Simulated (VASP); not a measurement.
# Nb (P6_3/mmc) in VASP: a series of runs

The runs below take Nb through relaxation of cell and atoms, with PBE.

Everything below comes from runs of VASP 6.6.1. Logs are shortened: lines on timing, memory, paths and dates and some standing lists are left out, and cuts for length are marked.

## (1) The cell of the first run

It takes space group P6_3/mmc (No. 194, hexagonal). The conventional cell has a = 2.673 Å, b = 2.673 Å, c = 4.813 Å, α = 90.00°, β = 90.00°, γ = 120.00°. Nb (site symmetry -6m2) has 12 Nb at 2.67 to 2.86 Å within 3.5 Å.

This isn't the form of Nb at room conditions, which is bcc.

## (2) Relaxation of cell and atoms, PBE, target pressure 55 GPa, at which the enthalpy is minimised

Input file INCAR:

```
SYSTEM = Nb
  ALGO = Normal
  EDIFF = 1E-6
  EDIFFG = -0.005
  ENCUT = 600
  GGA = PE
  IBRION = 2
  ISIF = 3
  ISMEAR = -1
  LASPH = .True.
  LCHARG = .False.
  LREAL = .False.
  LWAVE = .False.
  NELM = 80
  NSW = 32
  PREC = Accurate
  PSTRESS = 550.0
  SIGMA = 0.05
```

Input file KPOINTS:

```
k-points
0
Gamma
  16 16 9
  0 0 0
```

Input file POSCAR:

```
Nb
1.0
    2.6730128935      0.0000000000      0.0000000000
   -1.3365064468      2.3148970704      0.0000000000
    0.0000000000      0.0000000000      4.8127794321
Nb
2
Direct
    0.3333333333      0.6666666667      0.2500000000
    0.6666666667      0.3333333333      0.7500000000
```

Potentials or basis: VASP PAW PBE potentials, release 64 (Nb_sv).

On the command line:

```bash
$ cat potpaw_PBE.64/Nb_sv/POTCAR > POTCAR
$ mpirun -np 1 vasp_std > vasp.out
```

OUTCAR:

```text
SYSTEM = Nb
   EDIFF = 1E-6
   EDIFFG = -0.005
   ENCUT = 600
   GGA = PE
   IBRION = 2
   ISIF = 3
   ISMEAR = -1
   LASPH = .True.
   LREAL = .False.
   NELM = 80
   NSW = 32
   PREC = Accurate
   PSTRESS = 550.0

 ion  position               nearest neighbor table
   1  0.333  0.667  0.250-   2 2.86   2 2.86   2 2.86   2 2.86   2 2.86   2 2.86
   2  0.667  0.333  0.750-   1 2.86   1 2.86   1 2.86   1 2.86   1 2.86   1 2.86

  LATTYP: Found a hexagonal cell.
 ALAT       =     2.6730128935
 C/A-ratio  =     1.8005073765

  Lattice vectors:

 A1 = (   2.6730128935,   0.0000000000,   0.0000000000)
 A2 = (  -1.3365064468,   2.3148970704,   0.0000000000)
 A3 = (   0.0000000000,   0.0000000000,   4.8127794321)

Analysis of symmetry for initial positions (statically):
=====================================================================
 Subroutine PRICEL returns:
 Original cell was already a primitive cell.

 Routine SETGRP: Setting up the symmetry group for a
 hexagonal supercell.

 Subroutine GETGRP returns: Found 24 space group operations
 (whereof 12 operations were pure point group operations)
 out of a pool of 24 trial point group operations.

The static configuration has the point symmetry D_3d.
 The point group associated with its full space group is D_6h.

Analysis of symmetry for dynamics (positions and initial velocities):
=====================================================================
 Subroutine PRICEL returns:
 Original cell was already a primitive cell.

 Routine SETGRP: Setting up the symmetry group for a
 hexagonal supercell.

 Subroutine GETGRP returns: Found 24 space group operations
 (whereof 12 operations were pure point group operations)
 out of a pool of 24 trial point group operations.

The dynamic configuration has the point symmetry D_3d.
 The point group associated with its full space group is D_6h.

 Subroutine INISYM returns: Found 24 space group operations
 (whereof 12 operations are pure point group operations),
 and found     1 'primitive' translations

----------------------------------------------------------------------------------------

                                     Primitive cell

  volume of cell :      29.7803

  direct lattice vectors                    reciprocal lattice vectors
     2.673012894  0.000000000  0.000000000     0.374109681  0.215992325  0.000000000
    -1.336506447  2.314897070  0.000000000     0.000000000  0.431984650  0.000000000
     0.000000000  0.000000000  4.812779432     0.000000000  0.000000000  0.207780143

  length of vectors
     2.673012894  2.673012894  4.812779432     0.431984650  0.431984650  0.207780143

  position of ions in fractional coordinates (direct lattice)
     0.333333333  0.666666667  0.250000000
     0.666666667  0.333333333  0.750000000

  ion indices of the primitive-cell ions
   primitive index   ion index
                 1           1
                 2           2

----------------------------------------------------------------------------------------

 KPOINTS: k-points

Automatic generation of k-mesh.
 Grid dimensions read from file:
 generate k-points for:   16   16    9

 Generating k-lattice:

  Cartesian coordinates                     Fractional coordinates (reciprocal lattice)
     0.023381855  0.013499520  0.000000000     0.062500000  0.000000000  0.000000000
     0.000000000  0.026999041  0.000000000     0.000000000  0.062500000  0.000000000
     0.000000000  0.000000000  0.023086683     0.000000000  0.000000000  0.111111111

  Length of vectors
     0.026999041  0.026999041  0.023086683

  Shift w.r.t. Gamma in fractional coordinates (k-lattice)
     0.000000000  0.000000000  0.000000000

 Subroutine IBZKPT returns following result:
 ===========================================

 Found    150 irreducible k-points:

 Following reciprocal coordinates:
            Coordinates               Weight
  0.000000  0.000000  0.000000      1.000000
  0.062500  0.000000  0.000000      6.000000
  0.125000  0.000000  0.000000      6.000000
  0.187500  0.000000  0.000000      6.000000
  0.250000  0.000000  0.000000      6.000000
  0.312500  0.000000  0.000000      6.000000
[... 16 lines left out ...]
  0.187500  0.187500  0.000000      6.000000
  0.250000  0.187500  0.000000     12.000000
 [... further k-points ...]
   k-points           NKPTS =    150   k-points in BZ     NKDIM =    150   number of bands    NBANDS=     17
   number of dos      NEDOS =    301   number of ions     NIONS =      2
   total plane-waves  NPLWV =  23040
   dimension x,y,z NGX =    24 NGY =   24 NGZ =   40
   dimension x,y,z NGXF=    48 NGYF=   48 NGZF=   80
   ions per type =               2
   NGX,Y,Z   is equivalent  to a cutoff of  14.93, 14.93, 13.82 a.u.
   NGXF,Y,Z  is equivalent  to a cutoff of  29.85, 29.85, 27.63 a.u.
 SYSTEM =  Nb
   PREC   = accura    normal or accurate (medium, high low for compatibility)
   ISTART =      0    job   : 0-new  1-cont  2-samecut
   ICHARG =      2    charge: 1-file 2-atom 10-const
   ISPIN  =      1    spin polarized calculation?
   LNONCOLLINEAR =      F non collinear calculations
   LSORBIT =      F    spin-orbit coupling
   LASPH  =      T    aspherical Exc in radial PAW
   ENCUT  =  600.0 eV  44.10 Ry    6.64 a.u.   5.34  5.34  9.61*2*pi/ulx,y,z
   NELM   =     80;   NELMIN=  2; NELMDL= -5     # of ELM steps
   EDIFF  = 0.1E-05   stopping-criterion for ELM
   LREAL  =      F    real-space projection
   EDIFFG = -.5E-02   stopping-criterion for IOM
   NSW    =     32    number of steps for IOM
   IBRION =      2    ionic relax: 0-MD 1-quasi-New 2-CG
   NFREE  =      1    steps in history (QN), initial steepest desc. (CG)
   ISIF   =      3    stress and relaxation
   ISYM   =      2    0-nonsym 1-usesym 2-fastsym
   POTIM  = 0.5000    time-step for ionic-motion
   TEBEG  =    0.0;   TEEND  =   0.0 temperature during run
   PSTRESS=  550.0 pullay stress
   NELECT =      26.0000    total number of electrons
   NUPDOWN=      -1.0000    fix difference up-down
   EMIN   =  10.00;   EMAX   =-10.00  energy-range for DOS
   EFERMI =   0.00;   METHOD = LEGACY
   ISMEAR =    -1;   SIGMA  =   0.05  broadening in eV -4-tet -1-fermi 0-gaus
   EFERMI_NEDOS =   21; number of points for ismear=-14 and -15
   IALGO  =     38    algorithm
   IMIX   =      4    mixing-type and parameters
     AMIX     =   0.40;   BMIX     =  1.00
     AMIX_MAG =   1.60;   BMIX_MAG =  1.00
  volume/ion in A,a.u.               =      14.89       100.48
  Fermi-wavevector in a.u.,A,eV,Ry     =   1.564671  2.956800 33.309722  2.448196
  Thomas-Fermi vector in A             =   2.667260
   LORBIT       =      0    0 simple, 1 ext, 2 COOP (PROOUT), +10 PAW based schemes
   GGA     = PE    functional components
   LHFCALC =     F    Hartree Fock is set to
   AEXX    =    0.0000 exact exchange contribution
   IVDW    =     0    specifies the selected vdW correction
   LEPSILON=     F    determine dielectric tensor
   LRPA    =     F    only Hartree local field effects (RPA)
 conjugate gradient relaxation of ions
 non-spin polarized calculation
  energy-cutoff  :      600.00
  volume of cell :       29.78
 maximum number of plane-waves:      1015
 NGX is ok and might be reduce to    24

--------------------------------------- Ionic step        1  -------------------------------------------

 number of electron      26.0000000 magnetization

 Free energy of the ion-electron system (eV)
  ---------------------------------------------------
  ext. energy  EPLUGINS =         0.00000000
  ---------------------------------------------------
  free energy    TOTEN  =       -18.77744878 eV

  energy without entropy =      -18.76049604  energy(sigma->0) =      -18.76897241

------------------------ aborting loop because EDIFF is reached ----------------------------------------

  FORCE on cell =-STRESS in cart. coord.  units (eV):
  Direction    XX          YY          ZZ          XY          YZ          ZX
  --------------------------------------------------------------------------------------
  -------------------------------------------------------------------------------------
  Total       10.1656331     10.1656331     10.1358673     -0.0000000      0.0000000      0.0000000
  in kB      546.9105682    546.9105682    545.3091676     -0.0000000      0.0000000      0.0000000
  external PRESSURE =      -3.6232320 kB  Pullay stress =     550.0000000 kB
[... 251 lines left out ...]
  enthalpy is  TOTEN    =        -8.5544287022 eV   P V=       10.2124848048

--------------------------------------- Ionic step        8  -------------------------------------------

 number of electron      26.0000000 magnetization

 Free energy of the ion-electron system (eV)
  ---------------------------------------------------
  ext. energy  EPLUGINS =         0.00000000
  ---------------------------------------------------
  free energy    TOTEN  =       -18.76683015 eV

  energy without entropy =      -18.74993778  energy(sigma->0) =      -18.75838397

 E-fermi :  14.5491     XC(G=0): -13.5097

 val. band max:       14.5485387061   @ k =   0.3125   0.0000   0.1111
 cond. band min:      14.5618943579   @ k =   0.2500   0.1250   0.1111
 fundamental gap:      0.0133556518
 Fermi energy:        14.5490666773

 k-point     1 :       0.0000    0.0000    0.0000
  band No.  band energies     occupation
      1     -40.1740      2.00000
      2     -39.8391      2.00000
      3     -17.1465      2.00000
      4     -15.1716      2.00000
      5     -14.9090      2.00000
      6     -14.9090      2.00000
[... 9 lines left out ...]
     16      16.0365      0.00000
     17      17.5044      0.00000
[... 443 lines left out ...]
      1     -39.6877      2.00000
      2     -39.5295      2.00000
      3     -16.7557      2.00000
      4     -16.6346      2.00000
      5     -16.2789      2.00000
      6     -15.7210      2.00000
[... 9 lines left out ...]
     16      16.6808      0.00000
     17      19.3883      0.00000

 [... further k-points ...]

------------------------ aborting loop because EDIFF is reached ----------------------------------------

  FORCE on cell =-STRESS in cart. coord.  units (eV):
  Direction    XX          YY          ZZ          XY          YZ          ZX
  --------------------------------------------------------------------------------------
  -------------------------------------------------------------------------------------
  Total       10.2098717     10.2098717     10.2104643     -0.0000000      0.0000000      0.0000000
  in kB      549.8639757    549.8639756    549.8958913     -0.0000000      0.0000000      0.0000000
  external PRESSURE =      -0.1253858 kB  Pullay stress =     550.0000000 kB
[... 17 lines left out ...]
  FREE ENERGIE OF THE ION-ELECTRON SYSTEM (eV)
  ---------------------------------------------------
  free  energy   TOTEN  =       -18.7668301517 eV

  energy  without entropy=      -18.7499377783  energy(sigma->0) =      -18.75838397

  enthalpy is  TOTEN    =        -8.5544327874 eV   P V=       10.2123973643

 reached required accuracy - stopping structural energy minimisation
```

It took 3.5 min on 1 thread of Intel Xeon Platinum 8375C at 2.90GHz (Ice Lake), shared host; peak memory 0.22 GiB.

What came out:

```yaml
Free_energy: -18.7668 eV
Relaxed_volume: 14.87 Å³/atom
Relaxed_cell: a = 2.673 Å, b = 2.673 Å, c = 4.809 Å, α = 90.00°, β = 90.00°, γ = 120.00°
Space_group_after_relaxing_to_0.1_Å: P6_3/mmc (No. 194)
Energy_change_on_relaxing_the_run_minimises_the_enthalpy: +5.3 meV/atom
Ionic_steps: 8
Pressure_after_relaxing: 55.0 GPa
Band_gap_on_the_k_mesh: zero (bands 13 and 14 overlap by 3.01 eV)
```

Step by step:
```
step  energy change (eV)  largest force (eV/Å)  pressure (GPa)  volume (Å³)
   1              0.0000                0.0000           54.64        29.78
   2              0.0502                0.0000           56.31        29.64
   3              0.0112                0.0000           55.02        29.75
   4              0.0109                0.0000           55.04        29.75
   5              0.0054                0.0000           54.94        29.76
   6              0.0095                0.0000           54.95        29.75
   7              0.0105                0.0000           54.97        29.75
   8              0.0106                0.0000           54.99        29.75
```

Final structure:
```
Nb
1.0
     2.67264    0.00000    0.00000
    -1.33632    2.31457    0.00000
     0.00000    0.00000    4.80911
Nb
2
Direct
  0.33333 0.66667 0.25000
  0.66667 0.33333 0.75000
```

Levels at points of the mesh, in eV from the Fermi level:
```
           k point  band 10  band 11  band 12  band 13  band 14  band 15  band 16  band 17
(0.00, 0.00, 0.00)    -4.63    -1.39     0.09     0.09     0.74     0.74     1.49     2.96
(0.50, 0.00, 0.00)    -4.49    -4.07    -0.70     0.44     0.53     0.77     5.84     7.02
```

Caveat: the cell is relaxed towards a set pressure, so the run minimises the enthalpy, not the energy.

(Part 1 of 2 ends here.)
